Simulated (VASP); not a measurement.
# C18N in VASP: single point with PBE+D3(BJ)

Aim: the single point of C18N with PBE+D3(BJ).

Everything below comes from runs of VASP 6.6.1. Logs are shortened: lines on timing, memory, paths and dates and some standing lists are left out, and cuts for length are marked.

## 1. The cell of the first run

The cell holds a slab with vacuum, 19 atoms: a = 7.398 Å, b = 7.398 Å, c = 12.000 Å, α = 90.00°, β = 90.00°, γ = 120.00°.

## 2. Single point, PBE+D3(BJ), collinear spin, ferromagnetic start

The input, INCAR:

```
SYSTEM = C18N
ALGO = Normal
EDIFF = 1E-6
ENCUT = 520
GGA = PE
ISIF = 2
ISMEAR = -1
ISPIN = 2
IVDW = 12
LASPH = .TRUE.
LCHARG = .FALSE.
LORBIT = 11
LREAL = Auto
LWAVE = .FALSE.
MAGMOM = 0 0 0 0 0 0 0 0 0 0 0 0 0 0 0 0 0 0 1
NBANDS = 58
NELM = 150
PREC = Accurate
SIGMA = 0.02
```

The input, KPOINTS:

```
k-points
0
G
  2 2 1
  0 0 0
```

The input, POSCAR:

```
C18N
1.0
    7.3980000000      0.0000000000      0.0000000000
   -3.6990000000      6.4068560000      0.0000000000
    0.0000000000      0.0000000000     12.0000000000
C N
18 1
Direct
   -0.0105328354     -0.0066023023      0.0777250000
    0.2120340644      0.1057929193      0.0691750000
   -0.0091490962      0.3385279769      0.0720500000
    0.2209894679      0.4494404120      0.0650500000
   -0.0086261153      0.6686899159      0.0909333333
    0.2100724914      0.7648057019      0.0900583333
    0.3266786943     -0.0057126303      0.0740500000
    0.5450689289      0.1014382093      0.0892916667
    0.3166787860      0.3250580316      0.0698250000
    0.5395552589      0.4296647217      0.0742500000
    0.3413480112      0.6704224350      0.0840583333
    0.5649036346      0.7783068638      0.0853333333
    0.6603644739     -0.0100361238      0.1189916667
    0.8958567289      0.1187477914      0.1128083333
    0.6594084323      0.3329558211      0.0827416667
    0.8781943377      0.4472240363      0.0799250000
    0.6525920607      0.6545488146      0.0738833333
    0.8780341654      0.7703154246      0.0770500000
    0.8063226913      0.0682550068      0.2193500000
```

Potentials or basis: VASP PAW PBE potentials, release 64 (C, N).

Launch:

```sh
> cat potpaw_PBE.64/C/POTCAR potpaw_PBE.64/N/POTCAR > POTCAR
> mpirun -np 1 vasp_std > vasp.out
```

OUTCAR:

```text
SYSTEM = C18N
   EDIFF = 1E-6
   ENCUT = 520
   GGA = PE
   ISIF = 2
   ISMEAR = -1
   ISPIN = 2
   IVDW = 12
   LASPH = .TRUE.
   LORBIT = 11
   LREAL = Auto
   NELM = 150
   PREC = Accurate
 IVDW          = 12

 ion  position               nearest neighbor table
   1  0.989  0.993  0.078-  18 1.43   2 1.43  14 1.47
   2  0.212  0.106  0.069-   9 1.41   1 1.43   7 1.45
   3  0.991  0.339  0.072-  16 1.42   4 1.48  14 1.49
   4  0.221  0.449  0.065-   9 1.42  11 1.44   3 1.48
   5  0.991  0.669  0.091-  18 1.39   6 1.40  16 1.43
   6  0.210  0.765  0.090-   5 1.40  11 1.45   7 1.48
   7  0.327  0.994  0.074-   8 1.41   2 1.45   6 1.48
   8  0.545  0.101  0.089-   7 1.41  15 1.49  13 1.50
   9  0.317  0.325  0.070-   2 1.41   4 1.42  10 1.43
  10  0.540  0.430  0.074-  15 1.39   9 1.43  17 1.44
  11  0.341  0.670  0.084-  12 1.43   4 1.44   6 1.45
  12  0.565  0.778  0.085-  17 1.37  13 1.42  11 1.43
  13  0.660  0.990  0.119-  12 1.42   8 1.50  14 1.51  19 1.53
  14  0.896  0.119  0.113-  19 1.40   1 1.47   3 1.49  13 1.51
  15  0.659  0.333  0.083-  10 1.39  16 1.40   8 1.49
  16  0.878  0.447  0.080-  15 1.40   3 1.42   5 1.43
  17  0.653  0.655  0.074-  12 1.37  10 1.44  18 1.45
  18  0.878  0.770  0.077-   5 1.39   1 1.43  17 1.45
  19  0.806  0.068  0.219-  14 1.40  13 1.53

  LATTYP: Found a hexagonal cell.
 ALAT       =     7.3980000000
 C/A-ratio  =     1.6220600162

  Lattice vectors:

 A1 = (   7.3980000000,   0.0000000000,   0.0000000000)
 A2 = (  -3.6990000000,   6.4068560000,   0.0000000000)
 A3 = (   0.0000000000,   0.0000000000,  12.0000000000)

Analysis of symmetry for initial positions (statically):
=====================================================================
 Subroutine PRICEL returns:
 Original cell was already a primitive cell.

 Routine SETGRP: Setting up the symmetry group for a
 hexagonal supercell.

 Subroutine GETGRP returns: Found  1 space group operations
 (whereof  1 operations were pure point group operations)
 out of a pool of 24 trial point group operations.

The static configuration has the point symmetry C_1 .

Analysis of symmetry for dynamics (positions and initial velocities):
=====================================================================
 Subroutine PRICEL returns:
 Original cell was already a primitive cell.

 Routine SETGRP: Setting up the symmetry group for a
 hexagonal supercell.

 Subroutine GETGRP returns: Found  1 space group operations
 (whereof  1 operations were pure point group operations)
 out of a pool of 24 trial point group operations.

The dynamic configuration has the point symmetry C_1 .

Analysis of structural, dynamic, and magnetic symmetry:
=====================================================================
 Subroutine PRICEL returns:
 Original cell was already a primitive cell.

 Routine SETGRP: Setting up the symmetry group for a
 hexagonal supercell.

 Subroutine GETGRP returns: Found  1 space group operations
 (whereof  1 operations were pure point group operations)
 out of a pool of 24 trial point group operations.

The overall configuration has the point symmetry C_1 .

 Subroutine INISYM returns: Found  1 space group operations
 (whereof  1 operations are pure point group operations),
 and found     1 'primitive' translations

----------------------------------------------------------------------------------------

                                     Primitive cell

  volume of cell :     568.7750

  direct lattice vectors                    reciprocal lattice vectors
     7.398000000  0.000000000  0.000000000     0.135171668  0.078041398  0.000000000
    -3.699000000  6.406856000  0.000000000     0.000000000  0.156082796  0.000000000
     0.000000000  0.000000000 12.000000000     0.000000000  0.000000000  0.083333333

  length of vectors
     7.398000000  7.398000054 12.000000000     0.156082797  0.156082796  0.083333333

  position of ions in fractional coordinates (direct lattice)
     0.989467165  0.993397698  0.077725000
     0.212034064  0.105792919  0.069175000
     0.990850904  0.338527977  0.072050000
[... 72 lines left out ...]
   number of dos      NEDOS =    301   number of ions     NIONS =     19
   total plane-waves  NPLWV = 282240
   dimension x,y,z NGX =    56 NGY =   56 NGZ =   90
   dimension x,y,z NGXF=   112 NGYF=  112 NGZF=  180
   ions per type =              18   1
   NGX,Y,Z   is equivalent  to a cutoff of  12.58, 12.58, 12.47 a.u.
   NGXF,Y,Z  is equivalent  to a cutoff of  25.17, 25.17, 24.94 a.u.
 SYSTEM =  C18N
   PREC   = accura    normal or accurate (medium, high low for compatibility)
   ISTART =      0    job   : 0-new  1-cont  2-samecut
   ICHARG =      2    charge: 1-file 2-atom 10-const
   ISPIN  =      2    spin polarized calculation?
   LNONCOLLINEAR =      F non collinear calculations
   LSORBIT =      F    spin-orbit coupling
   LASPH  =      T    aspherical Exc in radial PAW
   ENCUT  =  520.0 eV  38.22 Ry    6.18 a.u.  13.76 13.76 22.31*2*pi/ulx,y,z
   NELM   =    150;   NELMIN=  2; NELMDL= -5     # of ELM steps
   EDIFF  = 0.1E-05   stopping-criterion for ELM
   LREAL  =      T    real-space projection
   EDIFFG = 0.1E-04   stopping-criterion for IOM
   NSW    =      0    number of steps for IOM
   IBRION =     -1    ionic relax: 0-MD 1-quasi-New 2-CG
   NFREE  =      0    steps in history (QN), initial steepest desc. (CG)
   ISIF   =      2    stress and relaxation
   ISYM   =      2    0-nonsym 1-usesym 2-fastsym
   POTIM  = 0.5000    time-step for ionic-motion
   TEBEG  =    0.0;   TEEND  =   0.0 temperature during run
   PSTRESS=    0.0 pullay stress
   NELECT =      77.0000    total number of electrons
   NUPDOWN=      -1.0000    fix difference up-down
   EMIN   =  10.00;   EMAX   =-10.00  energy-range for DOS
   EFERMI =   0.00;   METHOD = LEGACY
   ISMEAR =    -1;   SIGMA  =   0.02  broadening in eV -4-tet -1-fermi 0-gaus
   EFERMI_NEDOS =   21; number of points for ismear=-14 and -15
   IALGO  =     38    algorithm
   IMIX   =      4    mixing-type and parameters
     AMIX     =   0.40;   BMIX     =  1.00
     AMIX_MAG =   1.60;   BMIX_MAG =  1.00
  volume/ion in A,a.u.               =      29.94       202.01
  Fermi-wavevector in a.u.,A,eV,Ry     =   0.840604  1.588512  9.614087  0.706615
  Thomas-Fermi vector in A             =   1.955013
   LORBIT       =     11    0 simple, 1 ext, 2 COOP (PROOUT), +10 PAW based schemes
   GGA     = PE    functional components
   LHFCALC =     F    Hartree Fock is set to
   AEXX    =    0.0000 exact exchange contribution
   IVDW    =    12    specifies the selected vdW correction
   LEPSILON=     F    determine dielectric tensor
   LRPA    =     F    only Hartree local field effects (RPA)
 spin polarized calculation
  energy-cutoff  :      520.00
  volume of cell :      568.78
 maximum number of plane-waves:     15363
 NGX is ok and might be reduce to    56

 number of electron      77.0000003 magnetization       0.4999946

 Free energy of the ion-electron system (eV)
  ---------------------------------------------------
  ext. energy  EPLUGINS =         0.00000000
  ---------------------------------------------------
  free energy    TOTEN  =      -168.46689224 eV

  energy without entropy =     -168.46085833  energy(sigma->0) =     -168.46387529

 E-fermi :  -2.3653     XC(G=0):  -3.8141

 val. band max:       -2.3861483472   @ k =   0.0000   0.5000   0.0000
 cond. band min:      -2.3451305143   @ k =   0.5000   0.5000   0.0000
 fundamental gap:      0.0410178329
 Fermi energy:        -2.3652788222

 spin component 1

 k-point     1 :       0.0000    0.0000    0.0000
  band No.  band energies     occupation
      1     -22.7389      1.00000
      2     -20.9398      1.00000
      3     -19.1361      1.00000
      4     -19.0611      1.00000
      5     -18.8812      1.00000
      6     -18.8492      1.00000
[... 201 lines left out ...]
     49       3.8471      0.00000
     50       4.2099      0.00000
 Fermi energy:        -2.3652788222

 spin component 2

 k-point     1 :       0.0000    0.0000    0.0000
  band No.  band energies     occupation
      1     -22.5536      1.00000
      2     -20.8765      1.00000
      3     -19.1321      1.00000
      4     -19.0580      1.00000
      5     -18.8778      1.00000
      6     -18.8454      1.00000
[... 201 lines left out ...]
     49       3.8545      0.00000
     50       4.2206      0.00000
 [bands above 50 left out]

------------------------ aborting loop because EDIFF is reached ----------------------------------------

 Edisp (eV)   -1.68598

 E8    (eV) :    -0.5221

  FORCE on cell =-STRESS in cart. coord.  units (eV):
  Direction    XX          YY          ZZ          XY          YZ          ZX
  --------------------------------------------------------------------------------------
  -------------------------------------------------------------------------------------
  Total      -0.47246     1.66339    -1.44505    -2.00132     0.28434    -2.32622
  in kB      -1.33087     4.68558    -4.07054    -5.63750     0.80096    -6.55272
  external pressure =       -0.24 kB  Pullay stress =        0.00 kB

 VOLUME and BASIS-vectors are now :
 -----------------------------------------------------------------------------
  energy-cutoff  :      520.00
  volume of cell :      568.78
      direct lattice vectors                 reciprocal lattice vectors
     7.398000000  0.000000000  0.000000000     0.135171668  0.078041398  0.000000000
    -3.699000000  6.406856000  0.000000000     0.000000000  0.156082796  0.000000000
     0.000000000  0.000000000 12.000000000     0.000000000  0.000000000  0.083333333

 POSITION                                       TOTAL-FORCE (eV/Angst)
 -----------------------------------------------------------------------------------
      3.64550      6.36456      0.93270         1.323358     -0.047133      0.134640
      1.17730      0.67780      0.83010        -0.378970     -1.468025      0.035356
      6.07810      2.16890      0.86460         1.351478      1.053695      0.940133
     -0.02760      2.87950      0.78060        -1.581787     -0.957341      1.064590
      4.86070      4.28420      1.09120         1.607182     -1.542073     -1.533632
     -1.27490      4.90000      1.08070         0.919655      3.194028     -0.625898
[... 11 lines left out ...]
      3.64630      4.93530      0.92460        -0.727920      1.508892      0.651221
      5.71270      0.43730      2.63220        -1.236621     -0.601711      0.079408
 -----------------------------------------------------------------------------------
    total drift:                               -0.000433      0.006670      0.000328

  FREE ENERGIE OF THE ION-ELECTRON SYSTEM (eV)
  ---------------------------------------------------
  free  energy   TOTEN  =      -170.1528701115 eV

  energy  without entropy=     -170.1468362079  energy(sigma->0) =     -170.14985316

 total charge

# of ion       s       p       d       tot
------------------------------------------
    1        0.864   1.748   0.000   2.612
    2        0.863   1.770   0.000   2.632
    3        0.854   1.714   0.000   2.568
    4        0.858   1.742   0.000   2.599
    5        0.870   1.820   0.000   2.690
    6        0.853   1.746   0.000   2.599
[... 11 lines left out ...]
   18        0.866   1.786   0.000   2.652
   19        1.318   2.348   0.000   3.666
--------------------------------------------------
tot         16.790  34.199   0.000  50.990

 magnetization (x)

# of ion       s       p       d       tot
------------------------------------------
    1        0.003   0.004   0.000   0.007
    2        0.000   0.004   0.000   0.005
    3        0.003   0.005   0.000   0.007
    4        0.001   0.003   0.000   0.003
    5       -0.000  -0.001   0.000  -0.001
    6        0.000   0.004   0.000   0.005
[... 11 lines left out ...]
   18        0.000   0.003   0.000   0.003
   19        0.009   0.324   0.000   0.332
--------------------------------------------------
tot          0.015   0.335   0.000   0.350
```

Run time: 15 min. Hardware: 1 thread of Intel Xeon Platinum 8375C at 2.90GHz (Ice Lake), shared host; peak memory 0.86 GiB.

Results:

- Free energy: -170.1529 eV
- Largest force: 3.917 eV/Å
- Net moment: 0.50 μB per cell
- Site moments: C +0.01, +0.00, -0.00, -0.01 (each value once); N +0.33 μB
- Valence electrons inside the program's atomic spheres: C 2.61, 2.63, 2.57, 2.60, 2.69, 2.59, 2.56, 2.67, 2.65, 2.64, 2.66 (each value once); N 3.67
- Dispersion energy per atom: -0.089 eV

Forces in eV/Å, atoms in the order of the input:
```
C    1.323 -0.047  0.135
C   -0.379 -1.468  0.035
C    1.351  1.054  0.940
C   -1.582 -0.957  1.065
C    1.607 -1.542 -1.534
C    0.920  3.194 -0.626
C   -0.124 -0.865  1.177
C    0.180  1.837  0.051
C    1.947  0.842 -0.213
C   -1.239  1.514 -0.170
C   -1.846 -1.195 -0.965
C   -3.240 -2.168  0.380
C   -0.709  1.976  0.265
C    0.350  0.670 -2.171
C   -0.321 -3.373 -0.016
C    1.740 -0.872  0.587
C    1.986  0.493  0.329
C   -0.728  1.509  0.651
N   -1.237 -0.602  0.079
```

Caveat: the k points lie up to 0.49 Å⁻¹ apart; the atoms stand as in a frame of molecular dynamics; there is no dipole correction, which matters where the two faces differ.
